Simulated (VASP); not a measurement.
# InAs in VASP: further runs, part 2 of 2

VASP 6.6.1. The steps go on from the part before.

## 3. Single point, PBE+D3(BJ)

This run uses another cell than the first one.

Input file INCAR:

```
PREC = Accurate
ENCUT = 400
EDIFF = 1E-6
ISMEAR = 0
SIGMA = 0.01
LREAL = False
LASPH = True
NELM = 120
ALGO = Normal
ISIF = 2
LWAVE = False
LCHARG = True
LDIPOL = True
IDIPOL = 3
DIPOL = 0.5 0.5 0.500
GGA = PE
IVDW = 12
LELF = True
LVHAR = True
LVACPOTAV = True
NBANDS = 16
GGA_COMPAT = False
NELMDL = -8
```

Input file KPOINTS:

```
regular mesh
0
Gamma
  9 9 1
```

Input file POSCAR:

```
InAs
1.0
    4.3420000000      0.0000000000      0.0000000000
   -2.1710000000      3.7602823032      0.0000000000
    0.0000000000      0.0000000000     28.0000000000
In As
1 1
Direct
    0.3333333333      0.6666666667      0.5000000000
    0.6666666667      0.3333333333      0.5000000000
```

Potentials or basis: VASP PAW PBE potentials, release 64 (In_d, As).

The run is started by

```sh
$ cat potpaw_PBE.64/In_d/POTCAR potpaw_PBE.64/As/POTCAR > POTCAR
$ mpirun -np 1 vasp_std > vasp.out
```

OUTCAR:

```text
PREC = Accurate
   ENCUT = 400
   EDIFF = 1E-6
   ISMEAR = 0
   LREAL = False
   LASPH = True
   NELM = 120
   ISIF = 2
   GGA = PE
   IVDW = 12
   NELMDL = -8
 IVDW          = 12

 ion  position               nearest neighbor table
   1  0.333  0.667  0.500-   2 2.51   2 2.51   2 2.51
   2  0.667  0.333  0.500-   1 2.51   1 2.51   1 2.51

  LATTYP: Found a hexagonal cell.
 ALAT       =     4.3420000000
 C/A-ratio  =     6.4486411792

  Lattice vectors:

 A1 = (   4.3420000000,   0.0000000000,   0.0000000000)
 A2 = (  -2.1710000000,   3.7602823032,   0.0000000000)
 A3 = (   0.0000000000,   0.0000000000,  28.0000000000)

Analysis of symmetry for initial positions (statically):
=====================================================================
 Subroutine PRICEL returns:
 Original cell was already a primitive cell.

 Routine SETGRP: Setting up the symmetry group for a
 hexagonal supercell.

 Subroutine GETGRP returns: Found 12 space group operations
 (whereof 12 operations were pure point group operations)
 out of a pool of 24 trial point group operations.

The static configuration has the point symmetry D_3h.

Analysis of symmetry for dynamics (positions and initial velocities):
=====================================================================
 Subroutine PRICEL returns:
 Original cell was already a primitive cell.

 Routine SETGRP: Setting up the symmetry group for a
 hexagonal supercell.

 Subroutine GETGRP returns: Found 12 space group operations
 (whereof 12 operations were pure point group operations)
 out of a pool of 24 trial point group operations.

The dynamic configuration has the point symmetry D_3h.

 Subroutine INISYM returns: Found 12 space group operations
 (whereof 12 operations are pure point group operations),
 and found     1 'primitive' translations

----------------------------------------------------------------------------------------

                                     Primitive cell

  volume of cell :     457.1601

  direct lattice vectors                    reciprocal lattice vectors
     4.342000000  0.000000000  0.000000000     0.230308614  0.132968740  0.000000000
    -2.171000000  3.760282303  0.000000000     0.000000000  0.265937480  0.000000000
     0.000000000  0.000000000 28.000000000     0.000000000  0.000000000  0.035714286

  length of vectors
     4.342000000  4.342000000 28.000000000     0.265937480  0.265937480  0.035714286

  position of ions in fractional coordinates (direct lattice)
     0.333333333  0.666666667  0.500000000
     0.666666667  0.333333333  0.500000000

  ion indices of the primitive-cell ions
   primitive index   ion index
                 1           1
                 2           2

----------------------------------------------------------------------------------------

 KPOINTS: regular mesh

Automatic generation of k-mesh.
 Grid dimensions read from file:
 generate k-points for:    9    9    1

 Generating k-lattice:

  Cartesian coordinates                     Fractional coordinates (reciprocal lattice)
     0.025589846  0.014774304  0.000000000     0.111111111  0.000000000  0.000000000
     0.000000000  0.029548609  0.000000000     0.000000000  0.111111111  0.000000000
     0.000000000  0.000000000  0.035714286     0.000000000  0.000000000  1.000000000

  Length of vectors
     0.029548609  0.029548609  0.035714286

  Shift w.r.t. Gamma in fractional coordinates (k-lattice)
     0.000000000  0.000000000  0.000000000

 Subroutine IBZKPT returns following result:
 ===========================================

 Found     12 irreducible k-points:

 Following reciprocal coordinates:
            Coordinates               Weight
  0.000000  0.000000  0.000000      1.000000
  0.111111  0.000000  0.000000      6.000000
  0.222222 -0.000000  0.000000      6.000000
  0.333333  0.000000  0.000000      6.000000
  0.444444 -0.000000  0.000000      6.000000
  0.111111  0.111111  0.000000      6.000000
  0.222222  0.111111  0.000000     12.000000
  0.333333  0.111111  0.000000     12.000000
  0.444444  0.111111  0.000000      6.000000
  0.222222  0.222222  0.000000      6.000000
  0.333333  0.222222  0.000000     12.000000
  0.333333  0.333333  0.000000      2.000000
   k-points           NKPTS =     12   k-points in BZ     NKDIM =     12   number of bands    NBANDS=     16
   number of dos      NEDOS =    301   number of ions     NIONS =      2
   total plane-waves  NPLWV = 150528
   dimension x,y,z NGX =    28 NGY =   28 NGZ =  192
   dimension x,y,z NGXF=    56 NGYF=   56 NGZF=  384
   ions per type =               1   1
   NGX,Y,Z   is equivalent  to a cutoff of  10.72, 10.72, 11.40 a.u.
   NGXF,Y,Z  is equivalent  to a cutoff of  21.44, 21.44, 22.80 a.u.
 SYSTEM =  unknown system
   PREC   = accura    normal or accurate (medium, high low for compatibility)
   ISTART =      0    job   : 0-new  1-cont  2-samecut
   ICHARG =      2    charge: 1-file 2-atom 10-const
   ISPIN  =      1    spin polarized calculation?
   LNONCOLLINEAR =      F non collinear calculations
   LSORBIT =      F    spin-orbit coupling
   LASPH  =      T    aspherical Exc in radial PAW
   ENCUT  =  400.0 eV  29.40 Ry    5.42 a.u.   7.08  7.08 45.66*2*pi/ulx,y,z
   NELM   =    120;   NELMIN=  2; NELMDL= -8     # of ELM steps
   EDIFF  = 0.1E-05   stopping-criterion for ELM
   LREAL  =      F    real-space projection
   EDIFFG = 0.1E-04   stopping-criterion for IOM
   NSW    =      0    number of steps for IOM
   IBRION =     -1    ionic relax: 0-MD 1-quasi-New 2-CG
   NFREE  =      0    steps in history (QN), initial steepest desc. (CG)
   ISIF   =      2    stress and relaxation
   ISYM   =      2    0-nonsym 1-usesym 2-fastsym
   POTIM  = 0.5000    time-step for ionic-motion
   TEBEG  =    0.0;   TEEND  =   0.0 temperature during run
   PSTRESS=    0.0 pullay stress
   NELECT =      18.0000    total number of electrons
   NUPDOWN=      -1.0000    fix difference up-down
   EMIN   =  10.00;   EMAX   =-10.00  energy-range for DOS
   EFERMI =   0.00;   METHOD = LEGACY
   ISMEAR =     0;   SIGMA  =   0.01  broadening in eV -4-tet -1-fermi 0-gaus
   EFERMI_NEDOS =   21; number of points for ismear=-14 and -15
   IALGO  =     38    algorithm
   IMIX   =      4    mixing-type and parameters
     AMIX     =   0.40;   BMIX     =  1.00
     AMIX_MAG =   1.60;   BMIX_MAG =  1.00
  volume/ion in A,a.u.               =     228.58      1542.53
  Fermi-wavevector in a.u.,A,eV,Ry     =   0.556941  1.052467  4.220307  0.310184
  Thomas-Fermi vector in A             =   1.591324
   LORBIT       =      0    0 simple, 1 ext, 2 COOP (PROOUT), +10 PAW based schemes
   GGA     = PE    functional components
   LHFCALC =     F    Hartree Fock is set to
   AEXX    =    0.0000 exact exchange contribution
   IVDW    =    12    specifies the selected vdW correction
   LEPSILON=     F    determine dielectric tensor
   LRPA    =     F    only Hartree local field effects (RPA)
 non-spin polarized calculation
 Gauss-broadening in eV      SIGMA  =   0.01
  energy-cutoff  :      400.00
  volume of cell :      457.16
 maximum number of plane-waves:      8361
   NGX = 15   NGY = 15   NGZ = 91

 number of electron      17.9999992 magnetization

 dipolmoment           0.000000      0.000000      0.000000 electrons x Angstroem

 Free energy of the ion-electron system (eV)
  ---------------------------------------------------
  ext. energy  EPLUGINS =         0.00000000
  ---------------------------------------------------
  free energy    TOTEN  =        -6.74772813 eV

  energy without entropy =       -6.74758882  energy(sigma->0) =       -6.74765847

 E-fermi :  -3.8549     XC(G=0):  -1.5481

 val. band max:       -4.0205816617   @ k =   0.3333   0.2222   0.0000
 cond. band min:      -3.8549439850   @ k =   0.3333   0.3333   0.0000
 fundamental gap:      0.1656376767
 Fermi energy:        -3.8549439851

 k-point     1 :       0.0000    0.0000    0.0000
  band No.  band energies     occupation
      1     -18.5160      2.00000
      2     -18.3844      2.00000
      3     -18.3844      2.00000
      4     -18.2552      2.00000
      5     -18.2552      2.00000
      6     -14.7190      2.00000
[... 205 lines left out ...]
      3     -18.3067      2.00000
      4     -18.2755      2.00000
      5     -18.2651      2.00000
      6     -13.4604      2.00000
[... 8 lines left out ...]
     15       3.3189      0.00000
     16       3.7894      0.00000

------------------------ aborting loop because EDIFF is reached ----------------------------------------

 Edisp (eV)   -0.26770

 E8    (eV) :    -0.1320

  FORCE on cell =-STRESS in cart. coord.  units (eV):
  Direction    XX          YY          ZZ          XY          YZ          ZX
  --------------------------------------------------------------------------------------
  -------------------------------------------------------------------------------------
  Total       1.42204     1.42204    -0.02128     0.00000    -0.00000     0.00000
  in kB       4.98373     4.98373    -0.07457     0.00000    -0.00000     0.00000
  external pressure =        3.30 kB  Pullay stress =        0.00 kB

 VOLUME and BASIS-vectors are now :
 -----------------------------------------------------------------------------
  energy-cutoff  :      400.00
  volume of cell :      457.16
      direct lattice vectors                 reciprocal lattice vectors
     4.342000000  0.000000000  0.000000000     0.230308614  0.132968740  0.000000000
    -2.171000000  3.760282303  0.000000000     0.000000000  0.265937480  0.000000000
     0.000000000  0.000000000 28.000000000     0.000000000  0.000000000  0.035714286

 POSITION                                       TOTAL-FORCE (eV/Angst)
 -----------------------------------------------------------------------------------
     -0.00000      2.50685     14.00000         0.000000     -0.000000      0.000000
      2.17100      1.25343     14.00000        -0.000000      0.000000      0.000000
 -----------------------------------------------------------------------------------
    total drift:                               -0.000003      0.000002     -0.000000

  FREE ENERGIE OF THE ION-ELECTRON SYSTEM (eV)
  ---------------------------------------------------
  free  energy   TOTEN  =        -7.0154293374 eV

  energy  without entropy=       -7.0152900313  energy(sigma->0) =       -7.01535968

 vacuum level on the upper side and lower side of the slab         1.128         1.128
```

It took 63 s on 1 thread of Intel Xeon 6975P-C (Granite Rapids), shared host; peak memory 0.4 GiB.

What came out:

| Property | Result |
| --- | --- |
| Free energy | -7.0154 eV |
| Band gap on the k mesh | zero (bands 9 and 10 overlap by 0.25 eV) |
| Dispersion energy per atom | -0.134 eV |

Caveat: spin-orbit coupling is left out, which moves the levels of the heavy elements.

## 4. Single point, PBE+D3(BJ)

This run uses another cell than the first one.

Input file INCAR:

```
PREC     = Accurate       # precision mode
ENCUT    = 400            # plane-wave cutoff, eV
EDIFF    = 1E-6           # SCF threshold, eV
ISMEAR   = 0              # smearing method
SIGMA    = 0.01           # smearing width, eV
LREAL    = False          # projectors in reciprocal space
LASPH    = True           # aspherical terms in the spheres
NELM     = 120            # most SCF steps
ALGO     = Normal         # electronic algorithm
ISIF     = 2              # what is computed and relaxed
LWAVE    = False          # write WAVECAR
LCHARG   = False          # write CHGCAR
LDIPOL   = True         
IDIPOL   = 3            
DIPOL    = 0.5 0.5 0.500
GGA      = PE             # functional
IVDW     = 12             # dispersion correction
NBANDS   = 16             # bands
GGA_COMPAT= False        
NELMDL   = -8
```

Input file KPOINTS:

```
Automatic mesh
0
Gamma
  9 9 1
```

Input file POSCAR:

```
InAs
1.0
    4.3970000000      0.0000000000      0.0000000000
   -2.1985000000      3.8079137004      0.0000000000
    0.0000000000      0.0000000000     28.0000000000
In As
1 1
Direct
    0.3333333333      0.6666666667      0.5000000000
    0.6666666667      0.3333333333      0.5000000000
```

Potentials or basis: VASP PAW PBE potentials, release 64 (In_d, As).

The run is started by

```sh
$ cat potpaw_PBE.64/In_d/POTCAR potpaw_PBE.64/As/POTCAR > POTCAR
$ mpirun -np 1 vasp_std > vasp.out
```

OUTCAR:

```text
PREC = Accurate
   ENCUT = 400
   EDIFF = 1E-6
   ISMEAR = 0
   LREAL = False
   LASPH = True
   NELM = 120
   ISIF = 2
   GGA = PE
   IVDW = 12
   NELMDL = -8
 IVDW          = 12

 ion  position               nearest neighbor table
   1  0.333  0.667  0.500-   2 2.54   2 2.54   2 2.54
   2  0.667  0.333  0.500-   1 2.54   1 2.54   1 2.54

  LATTYP: Found a hexagonal cell.
 ALAT       =     4.3970000000
 C/A-ratio  =     6.3679781669

  Lattice vectors:

 A1 = (   4.3970000000,   0.0000000000,   0.0000000000)
 A2 = (  -2.1985000000,   3.8079137004,   0.0000000000)
 A3 = (   0.0000000000,   0.0000000000,  28.0000000000)

Analysis of symmetry for initial positions (statically):
=====================================================================
 Subroutine PRICEL returns:
 Original cell was already a primitive cell.

 Routine SETGRP: Setting up the symmetry group for a
 hexagonal supercell.

 Subroutine GETGRP returns: Found 12 space group operations
 (whereof 12 operations were pure point group operations)
 out of a pool of 24 trial point group operations.

The static configuration has the point symmetry D_3h.

Analysis of symmetry for dynamics (positions and initial velocities):
[... 154 lines left out ...]
 Fermi energy:        -3.8781213847

 k-point     1 :       0.0000    0.0000    0.0000
  band No.  band energies     occupation
      1     -18.5333      2.00000
      2     -18.4069      2.00000
      3     -18.4069      2.00000
      4     -18.3021      2.00000
      5     -18.3021      2.00000
      6     -14.6534      2.00000
[... 205 lines left out ...]
      3     -18.3395      2.00000
      4     -18.3195      2.00000
      5     -18.3107      2.00000
      6     -13.4785      2.00000
[... 8 lines left out ...]
     15       3.2112      0.00000
     16       3.6706      0.00000

------------------------ aborting loop because EDIFF is reached ----------------------------------------

 vacuum level on the upper side and lower side of the slab       (xc-potential included)        -0.007        -0.007

 Edisp (eV)   -0.25972

 E8    (eV) :    -0.1279

  FORCE on cell =-STRESS in cart. coord.  units (eV):
  Direction    XX          YY          ZZ          XY          YZ          ZX
  --------------------------------------------------------------------------------------
  -------------------------------------------------------------------------------------
  Total       0.38514     0.38514    -0.02105     0.00000     0.00000     0.00000
  in kB       1.31621     1.31621    -0.07195     0.00000     0.00000     0.00000
  external pressure =        0.85 kB  Pullay stress =        0.00 kB

 VOLUME and BASIS-vectors are now :
 -----------------------------------------------------------------------------
  energy-cutoff  :      400.00
  volume of cell :      468.82
      direct lattice vectors                 reciprocal lattice vectors
     4.397000000  0.000000000  0.000000000     0.227427792  0.131305497  0.000000000
    -2.198500000  3.807913700  0.000000000     0.000000000  0.262610993  0.000000000
     0.000000000  0.000000000 28.000000000     0.000000000  0.000000000  0.035714286

 POSITION                                       TOTAL-FORCE (eV/Angst)
 -----------------------------------------------------------------------------------
     -0.00000      2.53861     14.00000         0.000000      0.000000      0.000000
      2.19850      1.26930     14.00000        -0.000000      0.000000      0.000000
 -----------------------------------------------------------------------------------
    total drift:                               -0.000002      0.000001     -0.000000

  FREE ENERGIE OF THE ION-ELECTRON SYSTEM (eV)
  ---------------------------------------------------
  free  energy   TOTEN  =        -7.0384182795 eV

  energy  without entropy=       -7.0382789735  energy(sigma->0) =       -7.03834863

 vacuum level on the upper side and lower side of the slab         1.096         1.096
```

stdout:

```text
POSCAR found type information on POSCAR InAs
 POSCAR found :  2 types and       2 ions
 scaLAPACK will be used
 LDA part: xc-table for (Slater+PW92), standard interpolation
 POSCAR, INCAR and KPOINTS ok, starting setup
 FFT: planning ... GRIDC
 FFT: planning ... GRID_SOFT
 FFT: planning ... GRID
 WAVECAR not read
 entering main loop
```

Run time: 79 s. Hardware: 1 thread of Intel Xeon 6975P-C (Granite Rapids), shared host; peak memory 0.44 GiB.

Results:

- Free energy: -7.0384 eV
- Band gap on the k mesh: zero (bands 9 and 10 overlap by 0.51 eV)
- Dispersion energy per atom: -0.130 eV

Levels at points of the mesh, in eV from the Fermi level:
```tsv
k point	band 7	band 8	band 9	band 10	band 11	band 12
(0.00, 0.00, 0.00)	-1.69	-0.69	-0.69	-0.51	4.06	4.45
```

Caveat: spin-orbit coupling is left out, which moves the levels of the heavy elements.

## 5. The runs side by side

```tsv
cell	gap on the mesh (eV)
a = 4.286, b = 4.286, c = 28.000 Å, angles 90.0, 90.0, 120.0°, 2 atoms	-
a = 4.342, b = 4.342, c = 28.000 Å, angles 90.0, 90.0, 120.0°, 2 atoms	none
a = 4.397, b = 4.397, c = 28.000 Å, angles 90.0, 90.0, 120.0°, 2 atoms	none
```

Alike in all rows: task single point; level PBE+D3(BJ); potentials or basis VASP PAW PBE potentials, release 64 (In_d, As); no spin polarisation; k mesh 9 × 9 × 1; cutoff (eV) 400; smearing gaussian 0.01 eV.

Caveats: spin-orbit coupling is left out, which moves the levels of the heavy elements.

Absolute energies hang on the potentials; compare differences alone.
